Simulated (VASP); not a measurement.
# Cd5Te3Se2 (I-4m2) in VASP: single point with PBE

Aim: the single point of Cd5Te3Se2 with PBE.

All numbers are computed with VASP 6.6.1; they aren't measurements. Logs are shortened: lines on timing, memory, paths and dates and some standing lists are left out, and cuts for length are marked.

### Step 1. The cell of the first run

It takes space group I-4m2 (No. 119, tetragonal). Conventional cell: a = 4.564 Å, b = 4.564 Å, c = 32.178 Å, α = 90.00°, β = 90.00°, γ = 90.00°. Cd (site symmetry 2mm) has 2 Se at 2.72 Å and 2 Te at 2.84 Å within 3.6 Å. Cd (site symmetry -4m2) has 4 Te at 2.85 Å within 3.8 Å. Cd (site symmetry 2mm) has 2 Se at 2.72 Å and 2 Te at 2.84 Å within 3.6 Å. Within 3.7 Å of Te (site symmetry 2mm) lie 4 Cd at 2.84 to 2.85 Å. Within 3.7 Å of Te (site symmetry -4m2) lie 4 Cd at 2.84 Å. Se (site symmetry 2mm) has 4 Cd at 2.72 Å within 3.6 Å.

### Step 2. Single point, PBE

Input file INCAR:

```
SYSTEM = Cd5Te3Se2
PREC     = Accurate       ! precision mode
ENCUT    = 500            ! plane-wave cutoff, eV
EDIFF    = 1E-6           ! SCF threshold, eV
ISMEAR   = 0              ! smearing method
SIGMA    = 0.1            ! smearing width, eV
LREAL    = .False.        ! projectors in reciprocal space
LASPH    = .True.         ! aspherical terms in the spheres
NELM     = 120            ! most SCF steps
ALGO     = Normal         ! electronic algorithm
ISIF     = 2              ! what is computed and relaxed
LWAVE    = .False.        ! write WAVECAR
LCHARG   = .False.        ! write CHGCAR
GGA      = PE             ! functional
NBANDS   = 56             ! bands
GGA_COMPAT= .False.
```

Input file KPOINTS:

```
regular mesh
0
Gamma
  6 6 6
  0 0 0
```

Input file POSCAR:

```
Cd5Te3Se2
1.0
   -2.2821092000      2.2821092000     16.0888743000
    2.2821092000     -2.2821092000     16.0888743000
    2.2821092000      2.2821092000    -16.0888743000
Cd Te Se
5 3 2
Direct
    0.8943750000      0.8943750000      0.0000000000
    0.5000000000      0.5000000000      0.0000000000
    0.1056250000      0.1056250000      0.0000000000
    0.6973460000      0.6973460000      0.0000000000
    0.3026540000      0.3026540000      0.0000000000
    0.5528620000      0.0528620000      0.5000000000
    0.7500000000      0.2500000000      0.5000000000
    0.9471380000      0.4471380000      0.5000000000
    0.1514560000      0.6514560000      0.5000000000
    0.3485440000      0.8485440000      0.5000000000
```

Potentials or basis: VASP PAW PBE potentials, release 64 (Cd, Te, Se).

Run with:

```console
> cat potpaw_PBE.64/Cd/POTCAR potpaw_PBE.64/Te/POTCAR potpaw_PBE.64/Se/POTCAR > POTCAR
> mpirun -np 1 vasp_std > vasp.out
```

OUTCAR:

```text
SYSTEM = Cd5Te3Se2
   PREC = Accurate
   ENCUT = 500
   EDIFF = 1E-6
   ISMEAR = 0
   LREAL = .False.
   LASPH = .True.
   NELM = 120
   ISIF = 2
   GGA = PE

 ion  position               nearest neighbor table
   1  0.894  0.894  0.000-  10 2.72  10 2.72   8 2.84   8 2.84
   2  0.500  0.500  0.000-   6 2.85   8 2.85   6 2.85   8 2.85
   3  0.106  0.106  0.000-   9 2.72   9 2.72   6 2.84   6 2.84
   4  0.697  0.697  0.000-   9 2.72   9 2.72   7 2.84   7 2.84
   5  0.303  0.303  0.000-  10 2.72  10 2.72   7 2.84   7 2.84
   6  0.553  0.053  0.500-   3 2.84   3 2.84   2 2.85   2 2.85
   7  0.750  0.250  0.500-   5 2.84   4 2.84   5 2.84   4 2.84
   8  0.947  0.447  0.500-   1 2.84   1 2.84   2 2.85   2 2.85
   9  0.151  0.651  0.500-   3 2.72   3 2.72   4 2.72   4 2.72
  10  0.349  0.849  0.500-   1 2.72   1 2.72   5 2.72   5 2.72

  LATTYP: Found a body centered tetragonal cell.
 ALAT       =     4.5642184000
 C/A-ratio  =     7.0500019456

  Lattice vectors:

 A1 = (  -2.2821092000,   2.2821092000,  16.0888743000)
 A2 = (   2.2821092000,  -2.2821092000,  16.0888743000)
 A3 = (   2.2821092000,   2.2821092000, -16.0888743000)

Analysis of symmetry for initial positions (statically):
=====================================================================
 Subroutine PRICEL returns:
 Original cell was already a primitive cell.

 Routine SETGRP: Setting up the symmetry group for a
 body centered tetragonal supercell.

 Subroutine GETGRP returns: Found  8 space group operations
 (whereof  8 operations were pure point group operations)
 out of a pool of 16 trial point group operations.

The static configuration has the point symmetry D_2d.

Analysis of symmetry for dynamics (positions and initial velocities):
=====================================================================
 Subroutine PRICEL returns:
 Original cell was already a primitive cell.

 Routine SETGRP: Setting up the symmetry group for a
 body centered tetragonal supercell.

 Subroutine GETGRP returns: Found  8 space group operations
 (whereof  8 operations were pure point group operations)
 out of a pool of 16 trial point group operations.

The dynamic configuration has the point symmetry D_2d.

 Subroutine INISYM returns: Found  8 space group operations
 (whereof  8 operations are pure point group operations),
 and found     1 'primitive' translations

----------------------------------------------------------------------------------------

                                     Primitive cell

  volume of cell :     335.1649

  direct lattice vectors                    reciprocal lattice vectors
    -2.282109200  2.282109200 16.088874300     0.000000000  0.219095563  0.031077376
     2.282109200 -2.282109200 16.088874300     0.219095563  0.000000000  0.031077376
     2.282109200  2.282109200-16.088874300     0.219095563  0.219095563  0.000000000

  length of vectors
    16.409385151 16.409385151 16.409385151     0.221288655  0.221288655  0.309847917

  position of ions in fractional coordinates (direct lattice)
     0.894375000  0.894375000  0.000000000
     0.500000000  0.500000000  0.000000000
     0.105625000  0.105625000  0.000000000
     0.697346000  0.697346000  0.000000000
     0.302654000  0.302654000  0.000000000
     0.552862000  0.052862000  0.500000000
     0.750000000  0.250000000  0.500000000
     0.947138000  0.447138000  0.500000000
     0.151456000  0.651456000  0.500000000
     0.348544000  0.848544000  0.500000000

  ion indices of the primitive-cell ions
   primitive index   ion index
                 1           1
                 2           2
                 3           3
                 4           4
                 5           5
                 6           6
                 7           7
                 8           8
                 9           9
                10          10

----------------------------------------------------------------------------------------

 KPOINTS: regular mesh

Automatic generation of k-mesh.
 Grid dimensions read from file:
 generate k-points for:    6    6    6

 Generating k-lattice:

  Cartesian coordinates                     Fractional coordinates (reciprocal lattice)
     0.000000000  0.036515927  0.005179563     0.166666667  0.000000000  0.000000000
     0.036515927  0.000000000  0.005179563     0.000000000  0.166666667  0.000000000
     0.036515927  0.036515927  0.000000000     0.000000000  0.000000000  0.166666667

  Length of vectors
     0.036881443  0.036881443  0.051641319

  Shift w.r.t. Gamma in fractional coordinates (k-lattice)
     0.000000000  0.000000000  0.000000000

 Subroutine IBZKPT returns following result:
 ===========================================

 Found     30 irreducible k-points:

 Following reciprocal coordinates:
            Coordinates               Weight
  0.000000  0.000000  0.000000      1.000000
  0.166667 -0.000000  0.000000      8.000000
  0.333333  0.000000 -0.000000      8.000000
  0.500000  0.000000  0.000000      4.000000
  0.166667  0.166667  0.000000      8.000000
  0.333333  0.166667  0.000000     16.000000
[... 16 lines left out ...]
 -0.333333 -0.333333  0.166667      8.000000
 -0.166667 -0.333333  0.166667      8.000000
 [... further k-points ...]
   k-points           NKPTS =     30   k-points in BZ     NKDIM =     30   number of bands    NBANDS=     56
   number of dos      NEDOS =    301   number of ions     NIONS =     10
   total plane-waves  NPLWV = ******
   dimension x,y,z NGX =   120 NGY =  120 NGZ =  120
   dimension x,y,z NGXF=   240 NGYF=  240 NGZF=  240
   ions per type =               5   3   2
   NGX,Y,Z   is equivalent  to a cutoff of  12.16, 12.16, 12.16 a.u.
   NGXF,Y,Z  is equivalent  to a cutoff of  24.31, 24.31, 24.31 a.u.
 SYSTEM =  Cd5Te3Se2
   PREC   = accura    normal or accurate (medium, high low for compatibility)
   ISTART =      0    job   : 0-new  1-cont  2-samecut
   ICHARG =      2    charge: 1-file 2-atom 10-const
   ISPIN  =      1    spin polarized calculation?
   LNONCOLLINEAR =      F non collinear calculations
   LSORBIT =      F    spin-orbit coupling
   LASPH  =      T    aspherical Exc in radial PAW
   ENCUT  =  500.0 eV  36.75 Ry    6.06 a.u.  29.92 29.92 29.92*2*pi/ulx,y,z
   NELM   =    120;   NELMIN=  2; NELMDL= -5     # of ELM steps
   EDIFF  = 0.1E-05   stopping-criterion for ELM
   LREAL  =      F    real-space projection
   EDIFFG = 0.1E-04   stopping-criterion for IOM
   NSW    =      0    number of steps for IOM
   IBRION =     -1    ionic relax: 0-MD 1-quasi-New 2-CG
   NFREE  =      0    steps in history (QN), initial steepest desc. (CG)
   ISIF   =      2    stress and relaxation
   ISYM   =      2    0-nonsym 1-usesym 2-fastsym
   POTIM  = 0.5000    time-step for ionic-motion
   TEBEG  =    0.0;   TEEND  =   0.0 temperature during run
   PSTRESS=    0.0 pullay stress
   NELECT =      90.0000    total number of electrons
   NUPDOWN=      -1.0000    fix difference up-down
   EMIN   =  10.00;   EMAX   =-10.00  energy-range for DOS
   EFERMI =   0.00;   METHOD = LEGACY
   ISMEAR =     0;   SIGMA  =   0.10  broadening in eV -4-tet -1-fermi 0-gaus
   EFERMI_NEDOS =   21; number of points for ismear=-14 and -15
   IALGO  =     38    algorithm
   IMIX   =      4    mixing-type and parameters
     AMIX     =   0.40;   BMIX     =  1.00
     AMIX_MAG =   1.60;   BMIX_MAG =  1.00
  volume/ion in A,a.u.               =      33.52       226.18
  Fermi-wavevector in a.u.,A,eV,Ry     =   1.056176  1.995883 15.177396  1.115507
  Thomas-Fermi vector in A             =   2.191402
   LORBIT       =      0    0 simple, 1 ext, 2 COOP (PROOUT), +10 PAW based schemes
   GGA     = PE    functional components
   LHFCALC =     F    Hartree Fock is set to
   AEXX    =    0.0000 exact exchange contribution
   IVDW    =     0    specifies the selected vdW correction
   LEPSILON=     F    determine dielectric tensor
   LRPA    =     F    only Hartree local field effects (RPA)
 non-spin polarized calculation
 Gauss-broadening in eV      SIGMA  =   0.10
  energy-cutoff  :      500.00
  volume of cell :      335.16
 maximum number of plane-waves:      8578
   NGX = 59   NGY = 59   NGZ = 59

 number of electron      90.0000002 magnetization

 Free energy of the ion-electron system (eV)
  ---------------------------------------------------
  ext. energy  EPLUGINS =         0.00000000
  ---------------------------------------------------
  free energy    TOTEN  =       -25.31127848 eV

  energy without entropy =      -25.31126717  energy(sigma->0) =      -25.31127282

 E-fermi :   1.6469     XC(G=0):  -8.4453

 val. band max:        1.4211970259   @ k =   0.0000   0.0000   0.0000
 cond. band min:       1.8448240506   @ k =   0.0000   0.0000   0.0000
 fundamental gap:      0.4236270246
 Fermi energy:         1.6468697270

 k-point     1 :       0.0000    0.0000    0.0000
  band No.  band energies     occupation
      1     -10.8589      2.00000
      2     -10.8449      2.00000
      3      -9.2876      2.00000
      4      -9.1624      2.00000
      5      -9.0606      2.00000
      6      -6.6148      2.00000
[... 48 lines left out ...]
     55       6.4762      0.00000
     56       6.4876      0.00000

 k-point     2 :       0.1667   -0.0000    0.0000
  band No.  band energies     occupation
      1     -10.8314      2.00000
      2     -10.8206      2.00000
      3      -9.2408      2.00000
      4      -9.1338      2.00000
      5      -9.0458      2.00000
      6      -6.6040      2.00000
[... 48 lines left out ...]
     55       6.2641      0.00000
     56       6.6178      0.00000

 k-point     3 :       0.3333    0.0000   -0.0000
  band No.  band energies     occupation
      1     -10.7760      2.00000
      2     -10.7716      2.00000
      3      -9.1364      2.00000
      4      -9.0758      2.00000
      5      -9.0260      2.00000
      6      -6.5759      2.00000
[... 1172 lines left out ...]
 k-point    23 :      -0.3333   -0.3333    0.1667
  band No.  band energies     occupation
      1     -10.8051      2.00000
      2     -10.7973      2.00000
      3      -9.1963      2.00000
      4      -9.1049      2.00000
      5      -9.0291      2.00000
      6      -6.5873      2.00000
[... 48 lines left out ...]
     55       6.2007      0.00000
     56       6.9183      0.00000

 k-point    24 :      -0.1667   -0.3333    0.1667
  band No.  band energies     occupation
      1     -10.8311      2.00000
      2     -10.8209      2.00000
      3      -9.2407      2.00000
      4      -9.1339      2.00000
      5      -9.0458      2.00000
      6      -6.6015      2.00000
[... 48 lines left out ...]
     55       6.3458      0.00000
     56       6.6603      0.00000

 [... further k-points ...]
[... 5 lines left out ...]
  --------------------------------------------------------------------------------------
  -------------------------------------------------------------------------------------
  Total        0.4093808      0.4093808      0.3201082      0.0000000      0.0000000      0.0000000
  in kB        1.9569492      1.9569492      1.5302023      0.0000000      0.0000000      0.0000000
  external PRESSURE =       1.8147003 kB  Pullay stress =       0.0000000 kB

 VOLUME and BASIS-vectors are now :
 -----------------------------------------------------------------------------
  energy-cutoff  :      500.00
  volume of cell :      335.16
      direct lattice vectors                 reciprocal lattice vectors
    -2.282109200  2.282109200 16.088874300     0.000000000  0.219095563  0.031077376
     2.282109200 -2.282109200 16.088874300     0.219095563  0.000000000  0.031077376
     2.282109200  2.282109200-16.088874300     0.219095563  0.219095563  0.000000000

 POSITION                                       TOTAL-FORCE (eV/Angst)
 -----------------------------------------------------------------------------------
      0.00000      0.00000     28.77897         0.000000     -0.000000      0.007831
      0.00000      0.00000     16.08887        -0.000000      0.000000     -0.000000
      0.00000      0.00000      3.39877         0.000000     -0.000000     -0.007831
      0.00000      0.00000     22.43902         0.000000     -0.000000      0.006678
      0.00000      0.00000      9.73872         0.000000     -0.000000     -0.006678
      0.00000      2.28211      1.70098        -0.000000      0.000000     -0.001260
      0.00000      2.28211      8.04444        -0.000000      0.000000     -0.000000
      0.00000      2.28211     14.38789        -0.000000      0.000000      0.001260
      2.28211      0.00000      4.87351        -0.000000      0.000000      0.002635
      2.28211      0.00000     11.21536        -0.000000      0.000000     -0.002635
 -----------------------------------------------------------------------------------
    total drift:                               -0.000000      0.000000      0.000000

  FREE ENERGIE OF THE ION-ELECTRON SYSTEM (eV)
  ---------------------------------------------------
  free  energy   TOTEN  =       -25.3112784774 eV

  energy  without entropy=      -25.3112671691  energy(sigma->0) =      -25.31127282
```

Wall time 1.6 h (1 thread of AMD EPYC 9R45 (Zen 5), shared host); peak memory 2.6 GiB.

Results:

* Free energy: -25.3113 eV
* Pressure: 0.2 GPa
* Largest force: 0.008 eV/Å
* Band gap on the k mesh: 0.42 eV

Forces in eV/Å, atoms in the order of the input:
```
Cd   0.000  0.000  0.008
Cd   0.000  0.000  0.000
Cd   0.000  0.000 -0.008
Cd   0.000  0.000  0.007
Cd   0.000  0.000 -0.007
Te   0.000  0.000 -0.001
Te   0.000  0.000  0.000
Te   0.000  0.000  0.001
Se   0.000  0.000  0.003
Se   0.000  0.000 -0.003
```

Caveat: semilocal functionals underestimate gaps, and a narrow one can read as zero; spin-orbit coupling is left out, which moves the levels of the heavy elements. A k mesh can miss the band edges.
